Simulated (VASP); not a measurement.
Wanted: the native input for a VASP 6.6.1 run.

| Item | Value |
| --- | --- |
| Task | single point |
| Functional | PBE |
| Potentials or basis | VASP PAW PBE potentials, release 64 (Pt) |
| Cutoff | 500 eV |
| k mesh | 10 × 10 × 10 |
| Occupations | fermi-dirac, width 0.02 eV |
| Spin | no spin polarisation |
| Dipole correction | no |
| Further INCAR settings | ALGO = Normal; EDIFF = 1e-06; NBANDS = 11 |

The structure of Pt lies in POSCAR:

```
Pt
1.0
    0.0000000000      1.9850677433      1.9850677433
    1.9850677433      0.0000000000      1.9850677433
    1.9850677433      1.9850677433      0.0000000000
Pt
1
Direct
    0.0000000000      0.0000000000      0.0000000000
```

One way to write it, as run:

INCAR

```
PREC = Accurate
ENCUT = 500
EDIFF = 1E-6
ISMEAR = -1
SIGMA = 0.02
LREAL = F
LASPH = T
NELM = 120
ALGO = Normal
ISIF = 2
LWAVE = F
LCHARG = F
GGA = PE
NBANDS = 11
GGA_COMPAT = F
```

KPOINTS

```
Automatic mesh
0
Gamma
  10 10 10
```

Potentials or basis: VASP PAW PBE potentials, release 64 (Pt).

The run is started by

```sh
$ cat potpaw_PBE.64/Pt/POTCAR > POTCAR
$ mpirun -np 1 vasp_std > vasp.out
```

It gave:

```json
{"Pressure": "-0.5 GPa", "Band gap on the k mesh": "zero (bands 5 and 6 overlap by 2.07 eV)"}
```

Caveat: spin-orbit coupling is left out, which moves the levels of the heavy elements.

It took 4.9 s on 1 thread of Intel Xeon 8481C, on a shared host, peak memory 0.13 GiB.
